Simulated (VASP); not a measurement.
# AlN (Cm) in VASP: further runs

The runs below take AlN through single point, with PBEsol.

Program: VASP 6.6.1. These are calculated values, not measurements. Logs are shortened: lines on timing, memory, paths and dates and some standing lists are left out, and cuts for length are marked.

## Step 1: The cell of the first run

The structure is monoclinic, space group Cm (No. 8). Conventional cell: a = 6.190 Å, b = 6.190 Å, c = 4.377 Å, α = 90.00°, β = 90.00°, γ = 90.00°. Al (site symmetry m) has 3 N at 1.75 to 1.88 Å within 2.3 Å. Within 2.5 Å of Al (site symmetry 1) lie 4 N at 1.90 Å. Within 2.5 Å of Al (site symmetry m) lie 4 N at 1.90 Å. Within 2.5 Å of N (site symmetry m) lie 4 Al at 1.88 to 1.90 Å. N (site symmetry 1) has 4 Al at 1.75 to 1.90 Å within 2.3 Å. N (site symmetry m) has 4 Al at 1.90 to 2.42 Å within 2.5 Å.

## Step 2: Single point, PBEsol (atom 1 (Al) moved by -0.378 Å along [1 1 0] and -0.378 Å along [0 0 1])

INCAR reads:

```
ALGO = Normal ; EDIFF = 1E-6
ENCUT = 520 ; GGA = PS
ISIF = 2 ; ISMEAR = 0
LASPH = T ; LCHARG = F
LREAL = F ; LWAVE = F
NBANDS = 26 ; NELM = 60
PREC = Accurate ; SIGMA = 0.05
```

KPOINTS reads:

```
k-points
0
Gamma
  6 6 6
```

POSCAR reads:

```
AlN
1.0
    4.3771405283      0.0000000000      0.0000000000
    0.0000000000     -4.3771405283      0.0000000000
    0.0000000000      0.0000000000     -4.3771405283
Al N
4 4
Direct
   -0.0610641494      0.0863577483     -0.0610641494
    0.5000000000      0.5000000000      0.0000000000
    0.5000000000      0.0000000000      0.5000000000
    0.0000000000      0.5000000000      0.5000000000
    0.7500000000      0.7500000000      0.7500000000
    0.2500000000      0.2500000000      0.7500000000
    0.2500000000      0.7500000000      0.2500000000
    0.7500000000      0.2500000000      0.2500000000
```

Potentials or basis: VASP PAW PBE potentials, release 64 (Al, N).

Command:

```sh
cat potpaw_PBE.64/Al/POTCAR potpaw_PBE.64/N/POTCAR > POTCAR
mpirun -np 1 vasp_std > vasp.out
```

OUTCAR:

```text
EDIFF = 1E-6
   ENCUT = 520
   GGA = PS
   ISIF = 2
   ISMEAR = 0
   LASPH = T
   LREAL = F
   NELM = 60
   PREC = Accurate

 ion  position               nearest neighbor table
   1  0.939  0.086  0.939-   6 1.75   8 1.75   5 1.88   7 2.42   2 2.65   4 2.65   3 2.74   2 3.06
                             4 3.06   3 3.14   3 3.14   2 3.22   4 3.22
   2  0.500  0.500  0.000-   5 1.90   6 1.90   7 1.90   8 1.90   1 2.65   1 3.06   4 3.10   3 3.10
                             4 3.10   3 3.10   3 3.10   3 3.10   4 3.10   4 3.10   1 3.22
   3  0.500  0.000  0.500-   5 1.90   6 1.90   7 1.90   8 1.90   1 2.74   2 3.10   4 3.10   2 3.10
                             2 3.10   4 3.10   2 3.10   4 3.10   4 3.10   1 3.14   1 3.14
   4  0.000  0.500  0.500-   5 1.90   6 1.90   7 1.90   8 1.90   1 2.65   1 3.06   3 3.10   2 3.10
                             2 3.10   3 3.10   2 3.10   3 3.10   2 3.10   3 3.10   1 3.22
   5  0.750  0.750  0.750-   1 1.88   2 1.90   3 1.90   4 1.90
   6  0.250  0.250  0.750-   1 1.75   2 1.90   3 1.90   4 1.90
   7  0.250  0.750  0.250-   2 1.90   3 1.90   4 1.90   1 2.42
   8  0.750  0.250  0.250-   1 1.75   2 1.90   3 1.90   4 1.90

  LATTYP: Found a simple cubic cell.
 ALAT       =     4.3771405283

  Lattice vectors:

 A1 = (   4.3771405283,   0.0000000000,   0.0000000000)
 A2 = (   0.0000000000,  -4.3771405283,   0.0000000000)
 A3 = (   0.0000000000,   0.0000000000,  -4.3771405283)

Analysis of symmetry for initial positions (statically):
=====================================================================
 Subroutine PRICEL returns:
 Original cell was already a primitive cell.

 Routine SETGRP: Setting up the symmetry group for a
 simple cubic supercell.

 Subroutine GETGRP returns: Found  2 space group operations
 (whereof  2 operations were pure point group operations)
 out of a pool of 48 trial point group operations.

The static configuration has the point symmetry C_1h.

Analysis of symmetry for dynamics (positions and initial velocities):
=====================================================================
 Subroutine PRICEL returns:
 Original cell was already a primitive cell.

 Routine SETGRP: Setting up the symmetry group for a
 simple cubic supercell.

 Subroutine GETGRP returns: Found  2 space group operations
 (whereof  2 operations were pure point group operations)
 out of a pool of 48 trial point group operations.

The dynamic configuration has the point symmetry C_1h.

 Subroutine INISYM returns: Found  2 space group operations
 (whereof  2 operations are pure point group operations),
 and found     1 'primitive' translations

----------------------------------------------------------------------------------------

                                     Primitive cell

  volume of cell :      83.8632

  direct lattice vectors                    reciprocal lattice vectors
     4.377140528  0.000000000  0.000000000     0.228459652  0.000000000  0.000000000
     0.000000000 -4.377140528  0.000000000     0.000000000 -0.228459652  0.000000000
     0.000000000  0.000000000 -4.377140528     0.000000000  0.000000000 -0.228459652

  length of vectors
     4.377140528  4.377140528  4.377140528     0.228459652  0.228459652  0.228459652

  position of ions in fractional coordinates (direct lattice)
     0.938935851  0.086357748  0.938935851
     0.500000000  0.500000000  0.000000000
     0.500000000  0.000000000  0.500000000
     0.000000000  0.500000000  0.500000000
     0.750000000  0.750000000  0.750000000
     0.250000000  0.250000000  0.750000000
     0.250000000  0.750000000  0.250000000
     0.750000000  0.250000000  0.250000000

  ion indices of the primitive-cell ions
   primitive index   ion index
                 1           1
                 2           2
                 3           3
                 4           4
                 5           5
                 6           6
                 7           7
                 8           8

----------------------------------------------------------------------------------------

 KPOINTS: k-points

Automatic generation of k-mesh.
 Grid dimensions read from file:
 generate k-points for:    6    6    6

 Generating k-lattice:

  Cartesian coordinates                     Fractional coordinates (reciprocal lattice)
     0.038076609  0.000000000  0.000000000     0.166666667  0.000000000  0.000000000
     0.000000000 -0.038076609  0.000000000     0.000000000  0.166666667  0.000000000
     0.000000000  0.000000000 -0.038076609     0.000000000  0.000000000  0.166666667

  Length of vectors
     0.038076609  0.038076609  0.038076609

  Shift w.r.t. Gamma in fractional coordinates (k-lattice)
     0.000000000  0.000000000  0.000000000

 Subroutine IBZKPT returns following result:
 ===========================================

 Found     68 irreducible k-points:

 Following reciprocal coordinates:
            Coordinates               Weight
  0.000000  0.000000  0.000000      1.000000
  0.166667  0.000000  0.000000      4.000000
  0.000000  0.166667  0.000000      2.000000
  0.333333  0.000000  0.000000      4.000000
  0.000000  0.333333  0.000000      2.000000
  0.500000  0.000000  0.000000      2.000000
[... 16 lines left out ...]
 -0.333333  0.333333  0.000000      4.000000
 -0.333333  0.000000  0.333333      2.000000
 [... further k-points ...]
   k-points           NKPTS =     68   k-points in BZ     NKDIM =     68   number of bands    NBANDS=     26
   number of dos      NEDOS =    301   number of ions     NIONS =      8
   total plane-waves  NPLWV =  46656
   dimension x,y,z NGX =    36 NGY =   36 NGZ =   36
   dimension x,y,z NGXF=    72 NGYF=   72 NGZF=   72
   ions per type =               4   4
   NGX,Y,Z   is equivalent  to a cutoff of  13.67, 13.67, 13.67 a.u.
   NGXF,Y,Z  is equivalent  to a cutoff of  27.35, 27.35, 27.35 a.u.
 SYSTEM =  unknown system
   PREC   = accura    normal or accurate (medium, high low for compatibility)
   ISTART =      0    job   : 0-new  1-cont  2-samecut
   ICHARG =      2    charge: 1-file 2-atom 10-const
   ISPIN  =      1    spin polarized calculation?
   LNONCOLLINEAR =      F non collinear calculations
   LSORBIT =      F    spin-orbit coupling
   LASPH  =      T    aspherical Exc in radial PAW
   ENCUT  =  520.0 eV  38.22 Ry    6.18 a.u.   8.14  8.14  8.14*2*pi/ulx,y,z
   NELM   =     60;   NELMIN=  2; NELMDL= -5     # of ELM steps
   EDIFF  = 0.1E-05   stopping-criterion for ELM
   LREAL  =      F    real-space projection
[... 7 lines left out ...]
   TEBEG  =    0.0;   TEEND  =   0.0 temperature during run
   PSTRESS=    0.0 pullay stress
   NELECT =      32.0000    total number of electrons
   NUPDOWN=      -1.0000    fix difference up-down
   EMIN   =  10.00;   EMAX   =-10.00  energy-range for DOS
   EFERMI =   0.00;   METHOD = LEGACY
   ISMEAR =     0;   SIGMA  =   0.05  broadening in eV -4-tet -1-fermi 0-gaus
   EFERMI_NEDOS =   21; number of points for ismear=-14 and -15
   IALGO  =     38    algorithm
   IMIX   =      4    mixing-type and parameters
     AMIX     =   0.40;   BMIX     =  1.00
     AMIX_MAG =   1.60;   BMIX_MAG =  1.00
  volume/ion in A,a.u.               =      10.48        70.74
  Fermi-wavevector in a.u.,A,eV,Ry     =   1.187411  2.243881 19.183459  1.409944
  Thomas-Fermi vector in A             =   2.323563
   LORBIT       =      0    0 simple, 1 ext, 2 COOP (PROOUT), +10 PAW based schemes
   GGA     = PS    functional components
   LHFCALC =     F    Hartree Fock is set to
   AEXX    =    0.0000 exact exchange contribution
   IVDW    =     0    specifies the selected vdW correction
   LEPSILON=     F    determine dielectric tensor
   LRPA    =     F    only Hartree local field effects (RPA)
 non-spin polarized calculation
 Gauss-broadening in eV      SIGMA  =   0.05
  energy-cutoff  :      520.00
  volume of cell :       83.86
 maximum number of plane-waves:      2301
 NGX is ok and might be reduce to    36

 number of electron      31.9999993 magnetization

 Free energy of the ion-electron system (eV)
  ---------------------------------------------------
  ext. energy  EPLUGINS =         0.00000000
  ---------------------------------------------------
  free energy    TOTEN  =       -60.49380873 eV

  energy without entropy =      -60.49354968  energy(sigma->0) =      -60.49367920

 E-fermi :   6.7795     XC(G=0): -11.0965

 val. band max:        6.7731518446   @ k =   0.0000   0.0000   0.0000
 cond. band min:       6.7857007411   @ k =   0.5000   0.5000   0.5000
 fundamental gap:      0.0125488965
 Fermi energy:         6.7795093921

 k-point     1 :       0.0000    0.0000    0.0000
  band No.  band energies     occupation
      1      -9.3827      2.00000
      2      -7.0586      2.00000
      3      -6.7746      2.00000
      4      -5.4681      2.00000
      5       0.5206      2.00000
      6       0.5460      2.00000
[... 18 lines left out ...]
     25      18.2995      0.00000
     26      18.3654      0.00000

 k-point     2 :       0.1667    0.0000    0.0000
  band No.  band energies     occupation
      1      -9.2541      2.00000
      2      -7.1988      2.00000
      3      -6.7906      2.00000
      4      -5.5303      2.00000
      5       0.6689      2.00000
      6       0.7479      2.00000
[... 18 lines left out ...]
     25      18.1633      0.00000
     26      18.4523      0.00000

 k-point     3 :       0.0000    0.1667    0.0000
  band No.  band energies     occupation
      1      -9.2617      2.00000
      2      -7.0476      2.00000
      3      -6.9511      2.00000
      4      -5.5116      2.00000
      5       0.6810      2.00000
      6       0.7013      2.00000
[... 18 lines left out ...]
     25      18.3570      0.00000
     26      18.3787      0.00000

 k-point     4 :       0.3333    0.0000    0.0000
  band No.  band energies     occupation
      1      -8.8915      2.00000
      2      -7.6452      2.00000
      3      -6.7893      2.00000
      4      -5.6088      2.00000
      5       1.0621      2.00000
      6       1.2140      2.00000
[... 18 lines left out ...]
     25      16.9311      0.00000
     26      17.9684      0.00000

 k-point     5 :       0.0000    0.3333    0.0000
  band No.  band energies     occupation
      1      -8.9371      2.00000
      2      -7.4099      2.00000
      3      -7.0256      2.00000
      4      -5.5574      2.00000
      5       1.0405      2.00000
      6       1.0955      2.00000
[... 18 lines left out ...]
     25      17.0651      0.00000
     26      18.1202      0.00000

 k-point     6 :       0.5000    0.0000    0.0000
  band No.  band energies     occupation
      1      -8.4985      2.00000
      2      -8.0947      2.00000
      3      -6.7824      2.00000
      4      -5.6310      2.00000
      5       1.4240      2.00000
      6       1.5892      2.00000
[... 427 lines left out ...]
 k-point    21 :       0.3333    0.3333    0.0000
  band No.  band energies     occupation
      1      -8.5010      2.00000
      2      -7.5182      2.00000
      3      -7.2265      2.00000
      4      -5.7786      2.00000
      5       0.3658      2.00000
      6       1.5212      2.00000
[... 18 lines left out ...]
     25      16.5354      0.00000
     26      16.8705      0.00000

 k-point    22 :       0.3333    0.0000    0.3333
  band No.  band energies     occupation
      1      -8.4621      2.00000
      2      -7.6520      2.00000
      3      -7.1187      2.00000
      4      -5.7994      2.00000
      5       0.3545      2.00000
      6       1.4821      2.00000
[... 18 lines left out ...]
     25      16.4206      0.00000
     26      16.9781      0.00000

 k-point    23 :      -0.3333    0.3333    0.0000
  band No.  band energies     occupation
      1      -8.5014      2.00000
      2      -7.5252      2.00000
      3      -7.2200      2.00000
      4      -5.7758      2.00000
      5       0.4303      2.00000
      6       1.4949      2.00000
[... 18 lines left out ...]
     25      16.3384      0.00000
     26      16.8639      0.00000

 k-point    24 :      -0.3333    0.0000    0.3333
  band No.  band energies     occupation
      1      -8.4595      2.00000
      2      -7.6486      2.00000
      3      -7.1249      2.00000
      4      -5.8023      2.00000
      5       0.3219      2.00000
      6       1.4918      2.00000
[... 18 lines left out ...]
     25      16.6873      0.00000
     26      16.8975      0.00000

 [... further k-points ...]

------------------------ aborting loop because EDIFF is reached ----------------------------------------

  FORCE on cell =-STRESS in cart. coord.  units (eV):
  Direction    XX          YY          ZZ          XY          YZ          ZX
  --------------------------------------------------------------------------------------
  -------------------------------------------------------------------------------------
  Total        3.5491092      1.0102362      3.5491092      0.0538460     -0.0538460      1.9112386
  in kB       67.8044933     19.3002111     67.8044933      1.0287095     -1.0287090     36.5135472
  external PRESSURE =      51.6363992 kB  Pullay stress =       0.0000000 kB

 VOLUME and BASIS-vectors are now :
 -----------------------------------------------------------------------------
  energy-cutoff  :      520.00
  volume of cell :       83.86
      direct lattice vectors                 reciprocal lattice vectors
     4.377140528  0.000000000  0.000000000     0.228459652  0.000000000  0.000000000
     0.000000000 -4.377140528  0.000000000     0.000000000 -0.228459652  0.000000000
     0.000000000  0.000000000 -4.377140528     0.000000000  0.000000000 -0.228459652

 POSITION                                       TOTAL-FORCE (eV/Angst)
 -----------------------------------------------------------------------------------
      4.10985     -0.37800     -4.10985         2.231688      5.315760     -2.231688
      2.18857     -2.18857      0.00000        -1.567497     -1.944306     -1.028688
      2.18857      0.00000     -2.18857        -1.414042      1.287338      1.414042
      0.00000     -2.18857     -2.18857         1.028688     -1.944306      1.567497
      3.28286     -3.28286     -3.28286        -0.263780     -0.326980      0.263780
      1.09429     -1.09429     -3.28286         1.139063     -1.154335      1.126934
      1.09429     -3.28286     -1.09429        -0.027186     -0.078836      0.027186
      3.28286     -1.09429     -1.09429        -1.126934     -1.154335     -1.139063
 -----------------------------------------------------------------------------------
    total drift:                               -0.000037     -0.000164      0.000037

  FREE ENERGIE OF THE ION-ELECTRON SYSTEM (eV)
  ---------------------------------------------------
  free  energy   TOTEN  =       -60.4938087329 eV

  energy  without entropy=      -60.4935496771  energy(sigma->0) =      -60.49367920
```

Run time: 2.6 min. Hardware: 1 thread of Intel Xeon Platinum 8375C at 2.90GHz (Ice Lake), shared host; peak memory 0.26 GiB.

What came out:

```yaml
Free_energy: -60.4938 eV
Pressure: 5.2 GPa
Largest_force: 6.182 eV/Å
Band_gap_on_the_k_mesh: zero (bands 16 and 17 overlap by 0.01 eV)
```

Forces in eV/Å, atoms in the order of the input:
```
Al   2.232  5.316 -2.232
Al  -1.567 -1.944 -1.029
Al  -1.414  1.287  1.414
Al   1.029 -1.944  1.567
N   -0.264 -0.327  0.264
N    1.139 -1.154  1.127
N   -0.027 -0.079  0.027
N   -1.127 -1.154 -1.139
```

Stress tensor (GPa, compression positive):
```
 6.78  0.10  3.65
 0.10  1.93 -0.10
 3.65 -0.10  6.78
```

Levels at points of the mesh, in eV from the Fermi level:
```tsv
k point	band 12	band 13	band 14	band 15	band 16	band 17	band 18	band 19	band 20	band 21
(0.00, 0.00, 0.00)	-2.73	-2.53	-0.84	-0.84	-0.10	-0.01	2.83	3.12	3.46	6.96
(0.50, 0.00, 0.00)	-2.66	-2.45	-2.35	-1.46	-0.91	2.62	5.23	5.64	5.75	8.12
(0.00, 0.50, 0.00)	-2.78	-2.76	-2.56	-1.35	-0.79	2.76	5.42	5.52	5.69	8.10
(0.50, 0.50, 0.00)	-2.46	-2.24	-1.58	-1.13	-0.56	4.37	6.70	7.06	7.48	7.51
(0.50, 0.00, 0.50)	-2.68	-2.31	-1.86	-0.99	-0.40	4.31	6.72	7.15	7.20	7.57
(0.50, 0.50, 0.50)	-1.61	-1.49	-0.87	-0.81	0.01	5.39	5.52	5.81	6.11	6.98
```

Caveat: the cell differs from its parent crystal (atom 1 (Al) moved by -0.378 Å along [1 1 0] and -0.378 Å along [0 0 1]); the cell stands under pressure; semilocal functionals underestimate gaps, and a narrow one can read as zero; the PAW data sets were made with another functional, which shifts forces and pressure a little.

## Step 3: Single point, PBEsol (atom 1 (Al) moved by -0.630 Å along [1 1 0] and -0.378 Å along [0 0 1])

INCAR reads:

```
PREC = Accurate
ENCUT = 520
EDIFF = 1E-6
ISMEAR = 0
SIGMA = 0.05
LREAL = F
LASPH = T
NELM = 100
ALGO = Normal
ISIF = 2
LWAVE = F
LCHARG = F
GGA = PS
NBANDS = 26
```

KPOINTS reads:

```
Automatic mesh
0
Gamma
  6 6 6
```

POSCAR, as its differences from that of step 2:

```diff
@@ -8,3 +8,3 @@
 Direct
-   -0.0610641494      0.0863577483     -0.0610641494
+   -0.1017735824      0.0863577483     -0.1017735824
     0.5000000000      0.5000000000      0.0000000000
```

Potentials or basis: VASP PAW PBE potentials, release 64 (Al, N).

Command:

```sh
cat potpaw_PBE.64/Al/POTCAR potpaw_PBE.64/N/POTCAR > POTCAR
mpirun -np 1 vasp_std > vasp.out
```

Run time: 2.7 min. Hardware: 1 thread of Intel Xeon Platinum 8375C at 2.90GHz (Ice Lake), shared host; peak memory 0.26 GiB.

The run converged. Its results:

| Item | Value |
| --- | --- |
| Free energy | -59.3189 eV |
| Pressure | 7.0 GPa |
| Largest force | 6.628 eV/Å |
| Band gap on the k mesh | zero (bands 16 and 17 overlap by 0.36 eV) |

Forces in eV/Å, atoms in the order of the input:
```
Al   4.438  2.131 -4.438
Al  -2.281 -2.108 -1.491
Al  -2.492  1.385  2.492
Al   1.491 -2.108  2.281
N   -1.140  1.444  1.140
N    0.244 -0.536  0.588
N    0.329  0.329 -0.329
N   -0.588 -0.536 -0.244
```

Stress tensor (GPa, compression positive):
```
 5.70 -1.14 -1.46
-1.14  9.49  1.14
-1.46  1.14  5.70
```

Levels at points of the mesh, in eV from the Fermi level:
| k point | band 13 | band 14 | band 15 | band 16 | band 17 | band 18 | band 19 | band 20 |
| --- | --- | --- | --- | --- | --- | --- | --- | --- |
| (0.00, 0.00, 0.00) | -2.72 | -1.03 | -0.91 | -0.91 | 0.06 | 3.06 | 3.15 | 3.44 |
| (0.50, 0.00, 0.00) | -2.72 | -2.66 | -1.44 | -0.68 | 1.81 | 5.39 | 5.67 | 5.70 |
| (0.00, 0.50, 0.00) | -2.60 | -2.59 | -1.49 | -0.72 | 1.69 | 5.35 | 5.60 | 5.82 |
| (0.50, 0.50, 0.00) | -2.20 | -1.85 | -1.13 | -0.34 | 3.39 | 5.86 | 6.89 | 7.31 |
| (0.50, 0.00, 0.50) | -2.18 | -1.70 | -1.20 | -0.42 | 3.45 | 5.88 | 6.90 | 7.41 |
| (0.50, 0.50, 0.50) | -1.61 | -0.91 | -0.88 | 0.18 | 4.71 | 4.75 | 4.92 | 5.96 |

Caveat: the cell differs from its parent crystal (atom 1 (Al) moved by -0.630 Å along [1 1 0] and -0.378 Å along [0 0 1]); the cell stands under pressure; semilocal functionals underestimate gaps, and a narrow one can read as zero; the PAW data sets were made with another functional, which shifts forces and pressure a little.

[end of part 1 of 2]

The gap in the log of VASP goes by the Fermi energy; the results here count the filled bands.